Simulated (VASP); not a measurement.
# Ga16HN16 (a cell with a defect) in VASP: notebook, part 2 of 2

VASP 6.6.1. The steps go on from the part before.

### Step 4. Single point, PBE

File INCAR:

```
SYSTEM = Ga16HN16
PREC     = Accurate       ! precision mode
ENCUT    = 520            ! plane-wave cutoff, eV
EDIFF    = 1E-6           ! SCF threshold, eV
ISMEAR   = -1             ! smearing method
SIGMA    = 0.01           ! smearing width, eV
LREAL    = Auto         
LASPH    = .True.         ! aspherical terms in the spheres
NELM     = 120            ! most SCF steps
ALGO     = Normal         ! electronic algorithm
ISIF     = 2              ! what is computed and relaxed
LWAVE    = .False.        ! write WAVECAR
LCHARG   = .False.        ! write CHGCAR
GGA      = PE             ! functional
NELECT   = 290.0        
NBANDS   = 166            ! bands
GGA_COMPAT= .False.
```

File KPOINTS:

```
Automatic mesh
0
Gamma
  1 1 1
  0 0 0
```

File POSCAR:

```
Ga16HN16
1.0
    6.4372426900      0.0000000000      0.0000000000
   -3.2186213500      5.5748157000      0.0000000000
    0.0000000000      0.0000000000     10.4870679900
Ga N H
16 16 1
Direct
    0.3314524601      0.1653123708      0.2499986653
    0.1672960651      0.3336047504      0.5026146493
    0.3367321166      0.1679477942      0.7499495576
    0.1602438702      0.3195068852      1.0040102734
    0.3337187914      0.6664467850      0.2558240304
    0.1672881160      0.8328582055      0.5026148400
    0.3337104602      0.6664406861      0.7571820844
    0.1602353251      0.8399045371      1.0040100827
    0.8348386922      0.1653270798      0.2500059123
    0.6670340448      0.3331053617      0.4976800956
    0.8321982484      0.1679657320      0.7499495576
    0.6670378516      0.3331076936      0.9966331877
    0.8348319959      0.6686934960      0.2500040052
    0.6665603196      0.8328729145      0.5026140772
    0.8321838735      0.6634000475      0.7499457434
    0.6806604286      0.8399212193      1.0040083663
    0.3325153051      0.1658383074      0.4372707419
    0.1696540339      0.3383247270      0.1926205687
    0.3424665027      0.1708144361      0.9333598303
    0.1672138073      0.3334377493      0.6888825367
    0.3337251799      0.6664505519      0.4442473344
    0.1696426455      0.8304943606      0.1926220944
    0.3337230965      0.6664553951      0.9438805975
    0.1671937267      0.8329263692      0.6888813925
    0.8343147613      0.1658693399      0.4372720768
    0.6670394532      0.3331084111      0.1859791509
    0.8293401280      0.1708438541      0.9333596396
    0.6670225217      0.3330956753      0.6811180214
    0.8342969285      0.6676224292      0.4372748422
    0.6618405791      0.8305153478      0.1926214269
    0.8293184937      0.6576705307      0.9333555393
    0.6667272051      0.8329593748      0.6888826321
    0.0003731832     -0.0002254783      0.0657473567
```

Started as:

```
cat potpaw_PBE.64/Ga_d/POTCAR potpaw_PBE.64/N/POTCAR potpaw_PBE.64/H/POTCAR > POTCAR
mpirun -np 1 vasp_gam > vasp.out
```

Run time: 2.4 min. Hardware: 1 thread of Intel Xeon Platinum 8375C at 2.90GHz (Ice Lake), shared host; peak memory 0.41 GiB.

The run converged. Its results:

* Free energy: -176.7748 eV
* Largest force: 0.026 eV/Å

Forces on the atoms (eV/Å):
```
Ga  -0.008 -0.005 -0.005
Ga   0.003  0.004  0.004
Ga   0.001 -0.002  0.004
Ga  -0.001  0.004 -0.001
Ga  -0.001  0.000 -0.008
Ga   0.006 -0.003  0.004
Ga  -0.001  0.001  0.009
Ga   0.002 -0.001 -0.001
Ga   0.010 -0.006 -0.006
Ga   0.001  0.000  0.007
Ga  -0.001  0.000  0.003
Ga  -0.001  0.001 -0.013
Ga   0.000  0.010 -0.005
Ga  -0.002 -0.003  0.004
Ga   0.001  0.000  0.004
Ga  -0.003 -0.001 -0.001
N    0.001  0.000 -0.004
N    0.000  0.019  0.011
N    0.021  0.013 -0.007
N   -0.001 -0.003  0.002
N   -0.001  0.000  0.000
N    0.016 -0.009  0.010
N    0.000  0.000 -0.010
N   -0.003  0.002  0.002
N   -0.002  0.000 -0.004
N   -0.001  0.000 -0.007
N   -0.022  0.012 -0.007
N    0.000  0.000 -0.002
N    0.000 -0.001 -0.004
N   -0.017 -0.010  0.011
N    0.000 -0.024 -0.007
N    0.002  0.001  0.002
H    0.000  0.000  0.015
```

Levels at points of the mesh, in eV from the Fermi level:
| k point | band 142 | band 143 | band 144 | band 145 | band 146 | band 147 | band 148 | band 149 |
| --- | --- | --- | --- | --- | --- | --- | --- | --- |
| (0.00, 0.00, 0.00) | -0.49 | -0.30 | -0.30 | -0.29 | 1.49 | 3.39 | 3.44 | 3.52 |

Caveat: the k points lie up to 1.13 Å⁻¹ apart, too coarse for converged energies, forces and pressures; the cell carries a net charge on a neutralising background, which shifts energy and pressure; the cell is charged against a uniform background, so pressure and absolute levels hang on convention.

### Step 5. Single point, PBE

File INCAR:

```
SYSTEM = Ga16HN16
PREC = Accurate
ENCUT = 520
EDIFF = 1E-6
ISMEAR = -1
SIGMA = 0.01
LREAL = Auto
LASPH = .True.
NELM = 120
ALGO = Normal
ISIF = 2
LWAVE = .False.
LCHARG = .False.
GGA = PE
NBANDS = 166
NELECT = 290.0
GGA_COMPAT = .False.
```

KPOINTS is that of step 4.

File POSCAR:

```
Ga16HN16
1.0
    6.4372426900      0.0000000000      0.0000000000
   -3.2186213500      5.5748157000      0.0000000000
    0.0000000000      0.0000000000     10.4870679900
Ga N H
16 16 1
Direct
    0.3317586995      0.1655346203      0.2517268890
    0.1672112796      0.3335982928      0.5028534196
    0.3360944358      0.1677126295      0.7540041704
    0.1623686284      0.3245486662      0.9981140591
    0.3340099979      0.6666846404      0.2481308410
    0.1671896384      0.8329383875      0.5028536103
    0.3340389056      0.6667045513      0.7536448708
    0.1621830576      0.8371704557      0.9981009001
    0.8345057427      0.1657600986      0.2517574028
    0.6668247554      0.3330502926      0.4997592277
    0.8324936441      0.1680121910      0.7540877972
    0.6659653520      0.3325512626      1.0060947455
    0.8344805706      0.6680077334      0.2517409063
    0.6669958691      0.8331505919      0.5029075815
    0.8324593335      0.6637437360      0.7541033402
    0.6774681328      0.8383197314      0.9979691187
    0.3312101945      0.1652705757      0.4384221600
    0.1663721135      0.3320992298      0.1864152118
    0.3490342108      0.1742093465      0.9384797552
    0.1674032111      0.3339252991      0.6892713013
    0.3340718007      0.6667144171      0.4365508076
    0.1663319571      0.8336060329      0.1864086322
    0.3346672483      0.6670704827      0.9393807697
    0.1673688752      0.8328022395      0.6892755923
    0.8348213205      0.1655617064      0.4384650700
    0.6665915404      0.3329082251      0.1959438999
    0.8253558335      0.1757593529      0.9384266422
    0.6666976389      0.3329812320      0.6836875671
    0.8347889222      0.6685293650      0.4384541994
    0.6687723688      0.8340347467      0.1863532307
    0.8251816520      0.6486393801      0.9384317914
    0.6669426630      0.8331181244      0.6893443436
   -0.0006292643     -0.0006927583     -0.0640569891
```

Started as:

```
cat potpaw_PBE.64/Ga_d/POTCAR potpaw_PBE.64/N/POTCAR potpaw_PBE.64/H/POTCAR > POTCAR
mpirun -np 1 vasp_gam > vasp.out
```

Run time: 2.2 min. Hardware: 1 thread of Intel Xeon Platinum 8375C at 2.90GHz (Ice Lake), shared host; peak memory 0.42 GiB.

Results (log left out):

- Free energy: -175.5841 eV
- Largest force: 0.051 eV/Å

Forces in eV/Å, atoms in the order of the input:
```
Ga  -0.009 -0.004 -0.003
Ga   0.004  0.003  0.001
Ga   0.001  0.001 -0.002
Ga  -0.004 -0.012 -0.006
Ga   0.001  0.000 -0.005
Ga   0.005 -0.001  0.002
Ga   0.003  0.001  0.018
Ga  -0.005  0.003 -0.006
Ga   0.005 -0.003 -0.007
Ga  -0.001 -0.001 -0.014
Ga  -0.005  0.003 -0.005
Ga   0.002 -0.001 -0.015
Ga   0.000  0.006 -0.006
Ga   0.001 -0.001  0.001
Ga   0.000 -0.006 -0.007
Ga  -0.010 -0.002 -0.001
N    0.004  0.002  0.004
N    0.002  0.002  0.005
N    0.043  0.024  0.011
N   -0.002 -0.005  0.001
N   -0.003 -0.002  0.005
N    0.002  0.000  0.004
N   -0.001 -0.001 -0.013
N   -0.006  0.001  0.001
N   -0.001  0.000  0.003
N    0.002  0.002  0.011
N   -0.018 -0.001  0.011
N    0.003  0.001  0.002
N   -0.001 -0.001  0.003
N   -0.005 -0.004  0.003
N   -0.010 -0.011  0.010
N    0.000  0.001  0.000
H    0.006  0.003 -0.005
```

Levels at points of the mesh, in eV from the Fermi level:
| k point | band 143 | band 144 | band 145 | band 146 | band 147 | band 148 |
| --- | --- | --- | --- | --- | --- | --- |
| (0.00, 0.00, 0.00) | -1.01 | -1.01 | -0.28 | 0.76 | 2.65 | 2.69 |

Caveat: the k points lie up to 1.13 Å⁻¹ apart, too coarse for converged energies, forces and pressures; the cell carries a net charge on a neutralising background, which shifts energy and pressure; the cell is charged against a uniform background, so pressure and absolute levels hang on convention.
